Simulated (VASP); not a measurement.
# Cs2In (R-3m) in VASP: single point with PBE

Aim: the single point of Cs2In with PBE.

All numbers are computed with VASP 6.6.1; they aren't measurements. Logs are shortened: lines on timing, memory, paths and dates and some standing lists are left out, and cuts for length are marked.

### Step 1. The cell of the first run

Symmetry: R-3m, No. 166, trigonal system. Conventional cell: a = 4.499 Å, b = 4.499 Å, c = 20.383 Å, α = 90.00°, β = 90.00°, γ = 120.00°. Within 4.1 Å of Cs (site symmetry 3m) lie 3 In at 3.10 Å. In (site symmetry -3m) has 6 Cs at 3.10 Å within 4.1 Å.

### Step 2. Single point, PBE

INCAR reads:

```
SYSTEM = Cs2In
PREC = Accurate
ENCUT = 500
EDIFF = 1E-6
ISMEAR = 0
SIGMA = 0.1
LREAL = .False.
LASPH = .True.
NELM = 120
ALGO = Normal
ISIF = 2
LWAVE = .False.
LCHARG = .False.
GGA = PE
NBANDS = 22
GGA_COMPAT = .False.
```

KPOINTS reads:

```
regular mesh
0
Gamma
  6 6 6
  0 0 0
```

POSCAR reads:

```
Cs2In
1.0
    2.2495730246      1.2987915913      6.7942860042
   -2.2495730246      1.2987915913      6.7942860042
    0.0000000000     -2.5975831827      6.7942860042
Cs In
2 1
Direct
    0.7500000000      0.7500000000      0.7500000000
    0.2500000000      0.2500000000      0.2500000000
    0.0000000000      0.0000000000      0.0000000000
```

Potentials or basis: VASP PAW PBE potentials, release 64 (Cs_sv, In_d).

The run is started by

```bash
$ cat potpaw_PBE.64/Cs_sv/POTCAR potpaw_PBE.64/In_d/POTCAR > POTCAR
$ mpirun -np 1 vasp_std > vasp.out
```

OUTCAR:

```text
SYSTEM = Cs2In
   PREC = Accurate
   ENCUT = 500
   EDIFF = 1E-6
   ISMEAR = 0
   LREAL = .False.
   LASPH = .True.
   NELM = 120
   ISIF = 2
   GGA = PE

 ion  position               nearest neighbor table
   1  0.750  0.750  0.750-   3 3.10   3 3.10   3 3.10
   2  0.250  0.250  0.250-   3 3.10   3 3.10   3 3.10
   3  0.000  0.000  0.000-   1 3.10   1 3.10   2 3.10   2 3.10   1 3.10   2 3.10

  LATTYP: Found a trigonal (rhomboedric) cell.
 ALAT       =     7.2739095882
 COS(alpha) =     0.8087090652

  Lattice vectors:

 A1 = (   2.2495730246,   1.2987915913,   6.7942860042)
 A2 = (  -2.2495730246,   1.2987915913,   6.7942860042)
 A3 = (   0.0000000000,  -2.5975831827,   6.7942860042)

Analysis of symmetry for initial positions (statically):
=====================================================================
 Subroutine PRICEL returns:
 Original cell was already a primitive cell.

 Routine SETGRP: Setting up the symmetry group for a
 trigonal (rhombohedral) supercell.

 Subroutine GETGRP returns: Found 12 space group operations
 (whereof 12 operations were pure point group operations)
 out of a pool of 12 trial point group operations.

The static configuration has the point symmetry D_3d.

Analysis of symmetry for dynamics (positions and initial velocities):
=====================================================================
 Subroutine PRICEL returns:
 Original cell was already a primitive cell.

 Routine SETGRP: Setting up the symmetry group for a
 trigonal (rhombohedral) supercell.

 Subroutine GETGRP returns: Found 12 space group operations
 (whereof 12 operations were pure point group operations)
 out of a pool of 12 trial point group operations.

The dynamic configuration has the point symmetry D_3d.

 Subroutine INISYM returns: Found 12 space group operations
 (whereof 12 operations are pure point group operations),
 and found     1 'primitive' translations

----------------------------------------------------------------------------------------

                                     Primitive cell

  volume of cell :     119.1063

  direct lattice vectors                    reciprocal lattice vectors
     2.249573025  1.298791591  6.794286004     0.222264401  0.128324412  0.049060833
    -2.249573025  1.298791591  6.794286004    -0.222264401  0.128324412  0.049060833
     0.000000000 -2.597583183  6.794286004     0.000000000 -0.256648823  0.049060833

  length of vectors
     7.273909588  7.273909588  7.273909588     0.261295970  0.261295970  0.261295970

  position of ions in fractional coordinates (direct lattice)
     0.750000000  0.750000000  0.750000000
     0.250000000  0.250000000  0.250000000
     0.000000000  0.000000000  0.000000000

  ion indices of the primitive-cell ions
   primitive index   ion index
                 1           1
                 2           2
                 3           3

----------------------------------------------------------------------------------------

 KPOINTS: regular mesh

Automatic generation of k-mesh.
 Grid dimensions read from file:
 generate k-points for:    6    6    6

 Generating k-lattice:

  Cartesian coordinates                     Fractional coordinates (reciprocal lattice)
     0.037044067  0.021387402  0.008176806     0.166666667 -0.000000000  0.000000000
    -0.037044067  0.021387402  0.008176806    -0.000000000  0.166666667  0.000000000
     0.000000000 -0.042774804  0.008176806    -0.000000000 -0.000000000  0.166666667

  Length of vectors
     0.043549328  0.043549328  0.043549328

  Shift w.r.t. Gamma in fractional coordinates (k-lattice)
     0.000000000  0.000000000  0.000000000

 Subroutine IBZKPT returns following result:
 ===========================================

 Found     32 irreducible k-points:

 Following reciprocal coordinates:
            Coordinates               Weight
  0.000000  0.000000  0.000000      1.000000
  0.166667 -0.000000 -0.000000      6.000000
  0.333333 -0.000000 -0.000000      6.000000
  0.500000 -0.000000 -0.000000      3.000000
  0.166667  0.166667  0.000000      6.000000
  0.333333  0.166667 -0.000000     12.000000
[... 16 lines left out ...]
  0.500000  0.500000  0.166667      6.000000
 -0.333333  0.500000  0.166667     12.000000
 [... further k-points ...]
   k-points           NKPTS =     32   k-points in BZ     NKDIM =     32   number of bands    NBANDS=     22
   number of dos      NEDOS =    301   number of ions     NIONS =      3
   total plane-waves  NPLWV = 157464
   dimension x,y,z NGX =    54 NGY =   54 NGZ =   54
   dimension x,y,z NGXF=   108 NGYF=  108 NGZF=  108
   ions per type =               2   1
   NGX,Y,Z   is equivalent  to a cutoff of  12.34, 12.34, 12.34 a.u.
   NGXF,Y,Z  is equivalent  to a cutoff of  24.68, 24.68, 24.68 a.u.
 SYSTEM =  Cs2In
   PREC   = accura    normal or accurate (medium, high low for compatibility)
   ISTART =      0    job   : 0-new  1-cont  2-samecut
   ICHARG =      2    charge: 1-file 2-atom 10-const
   ISPIN  =      1    spin polarized calculation?
   LNONCOLLINEAR =      F non collinear calculations
   LSORBIT =      F    spin-orbit coupling
   LASPH  =      T    aspherical Exc in radial PAW
   ENCUT  =  500.0 eV  36.75 Ry    6.06 a.u.  13.26 13.26 13.26*2*pi/ulx,y,z
   NELM   =    120;   NELMIN=  2; NELMDL= -5     # of ELM steps
   EDIFF  = 0.1E-05   stopping-criterion for ELM
   LREAL  =      F    real-space projection
   EDIFFG = 0.1E-04   stopping-criterion for IOM
   NSW    =      0    number of steps for IOM
   IBRION =     -1    ionic relax: 0-MD 1-quasi-New 2-CG
   NFREE  =      0    steps in history (QN), initial steepest desc. (CG)
   ISIF   =      2    stress and relaxation
   ISYM   =      2    0-nonsym 1-usesym 2-fastsym
   POTIM  = 0.5000    time-step for ionic-motion
   TEBEG  =    0.0;   TEEND  =   0.0 temperature during run
   PSTRESS=    0.0 pullay stress
   NELECT =      31.0000    total number of electrons
   NUPDOWN=      -1.0000    fix difference up-down
   EMIN   =  10.00;   EMAX   =-10.00  energy-range for DOS
   EFERMI =   0.00;   METHOD = LEGACY
   ISMEAR =     0;   SIGMA  =   0.10  broadening in eV -4-tet -1-fermi 0-gaus
   EFERMI_NEDOS =   21; number of points for ismear=-14 and -15
   IALGO  =     38    algorithm
   IMIX   =      4    mixing-type and parameters
     AMIX     =   0.40;   BMIX     =  1.00
     AMIX_MAG =   1.60;   BMIX_MAG =  1.00
  volume/ion in A,a.u.               =      39.70       267.92
  Fermi-wavevector in a.u.,A,eV,Ry     =   1.045243  1.975222 14.864807  1.092533
  Thomas-Fermi vector in A             =   2.180030
   LORBIT       =      0    0 simple, 1 ext, 2 COOP (PROOUT), +10 PAW based schemes
   GGA     = PE    functional components
   LHFCALC =     F    Hartree Fock is set to
   AEXX    =    0.0000 exact exchange contribution
   IVDW    =     0    specifies the selected vdW correction
   LEPSILON=     F    determine dielectric tensor
   LRPA    =     F    only Hartree local field effects (RPA)
 non-spin polarized calculation
 Gauss-broadening in eV      SIGMA  =   0.10
  energy-cutoff  :      500.00
  volume of cell :      119.11
 maximum number of plane-waves:      3040
 NGX is ok and might be reduce to    54

 number of electron      31.0000003 magnetization

 Free energy of the ion-electron system (eV)
  ---------------------------------------------------
  ext. energy  EPLUGINS =         0.00000000
  ---------------------------------------------------
  free energy    TOTEN  =        -0.98167301 eV

  energy without entropy =       -0.96769471  energy(sigma->0) =       -0.97468386

 E-fermi :   4.4552     XC(G=0):  -8.5965

 val. band max:        4.4544260598   @ k =   0.5000   0.5000   0.3333
 cond. band min:       4.4628519986   @ k =   0.3333  -0.0000  -0.0000
 fundamental gap:      0.0084259388
 Fermi energy:         4.4552350553

 k-point     1 :       0.0000    0.0000    0.0000
  band No.  band energies     occupation
      1     -18.8147      2.00000
      2     -18.6389      2.00000
      3     -10.9771      2.00000
      4     -10.9771      2.00000
      5     -10.8741      2.00000
      6     -10.8473      2.00000
[... 14 lines left out ...]
     21       7.7311      0.00000
     22       9.1859      0.00000

 k-point     2 :       0.1667   -0.0000   -0.0000
  band No.  band energies     occupation
      1     -18.7859      2.00000
      2     -18.6374      2.00000
      3     -10.9722      2.00000
      4     -10.9610      2.00000
      5     -10.8667      2.00000
      6     -10.8505      2.00000
[... 14 lines left out ...]
     21       7.5574      0.00000
     22       7.9946      0.00000

 k-point     3 :       0.3333   -0.0000   -0.0000
  band No.  band energies     occupation
      1     -18.7215      2.00000
      2     -18.6401      2.00000
      3     -10.9658      2.00000
      4     -10.9295      2.00000
      5     -10.8622      2.00000
      6     -10.8460      2.00000
[... 14 lines left out ...]
     21       7.8952      0.00000
     22       8.3771      0.00000

 k-point     4 :       0.5000   -0.0000   -0.0000
  band No.  band energies     occupation
      1     -18.6699      2.00000
      2     -18.6604      2.00000
      3     -10.9643      2.00000
      4     -10.9145      2.00000
      5     -10.8661      2.00000
      6     -10.8372      2.00000
[... 14 lines left out ...]
     21       8.2946      0.00000
     22       8.5018      0.00000

 k-point     5 :       0.1667    0.1667    0.0000
  band No.  band energies     occupation
      1     -18.7828      2.00000
      2     -18.6406      2.00000
      3     -10.9721      2.00000
      4     -10.9607      2.00000
      5     -10.8666      2.00000
      6     -10.8506      2.00000
[... 417 lines left out ...]
 k-point    22 :      -0.1667    0.3333    0.1667
  band No.  band energies     occupation
      1     -18.6883      2.00000
      2     -18.6418      2.00000
      3     -10.9555      2.00000
      4     -10.9169      2.00000
      5     -10.8602      2.00000
      6     -10.8429      2.00000
[... 14 lines left out ...]
     21       7.3653      0.00000
     22       9.2280      0.00000

 k-point    23 :       0.5000    0.5000    0.1667
  band No.  band energies     occupation
      1     -18.7002      2.00000
      2     -18.6617      2.00000
      3     -10.9651      2.00000
      4     -10.9290      2.00000
      5     -10.8623      2.00000
      6     -10.8459      2.00000
[... 14 lines left out ...]
     21       8.2622      0.00000
     22       9.0136      0.00000

 k-point    24 :      -0.3333    0.5000    0.1667
  band No.  band energies     occupation
      1     -18.6746      2.00000
      2     -18.6555      2.00000
      3     -10.9546      2.00000
      4     -10.9185      2.00000
      5     -10.8603      2.00000
      6     -10.8426      2.00000
[... 14 lines left out ...]
     21       8.3446      0.00000
     22       8.5391      0.00000

 [... further k-points ...]

------------------------ aborting loop because EDIFF is reached ----------------------------------------

  FORCE on cell =-STRESS in cart. coord.  units (eV):
  Direction    XX          YY          ZZ          XY          YZ          ZX
  --------------------------------------------------------------------------------------
  -------------------------------------------------------------------------------------
  Total       10.0770061     10.0770061      9.0961903      0.0000000     -0.0000000      0.0000000
  in kB      135.5524795    135.5524795    122.3588761      0.0000000     -0.0000000      0.0000000
  external PRESSURE =     131.1546117 kB  Pullay stress =       0.0000000 kB

 VOLUME and BASIS-vectors are now :
 -----------------------------------------------------------------------------
  energy-cutoff  :      500.00
  volume of cell :      119.11
      direct lattice vectors                 reciprocal lattice vectors
     2.249573025  1.298791591  6.794286004     0.222264401  0.128324412  0.049060833
    -2.249573025  1.298791591  6.794286004    -0.222264401  0.128324412  0.049060833
     0.000000000 -2.597583183  6.794286004     0.000000000 -0.256648823  0.049060833

 POSITION                                       TOTAL-FORCE (eV/Angst)
 -----------------------------------------------------------------------------------
      0.00000     -0.00000     15.28714         0.000000     -0.000000      2.310045
      0.00000     -0.00000      5.09571         0.000000      0.000000     -2.310045
      0.00000      0.00000      0.00000         0.000000     -0.000000     -0.000000
 -----------------------------------------------------------------------------------
    total drift:                                0.000000      0.000000      0.000000

  FREE ENERGIE OF THE ION-ELECTRON SYSTEM (eV)
  ---------------------------------------------------
  free  energy   TOTEN  =        -0.9816730061 eV

  energy  without entropy=       -0.9676947112  energy(sigma->0) =       -0.97468386
```

It took 3.8 min on 1 thread of Intel Xeon (Emerald Rapids), shared host; peak memory 0.42 GiB.

Results:

```yaml
Free_energy: -0.9817 eV
Pressure: 13.1 GPa
Largest_force: 2.310 eV/Å
Band_gap_on_the_k_mesh: zero (an odd number of electrons rules out a gap without spin polarisation)
```

Forces in eV/Å, atoms in the order of the input:
```
Cs   0.000  0.000  2.310
Cs   0.000  0.000 -2.310
In   0.000  0.000  0.000
```

Caveat: the cell stands under pressure; spin-orbit coupling is left out, which moves the levels of the heavy elements; forces of over 1 eV/Å act on the atoms, so gaps and moduli don't describe the material at rest.
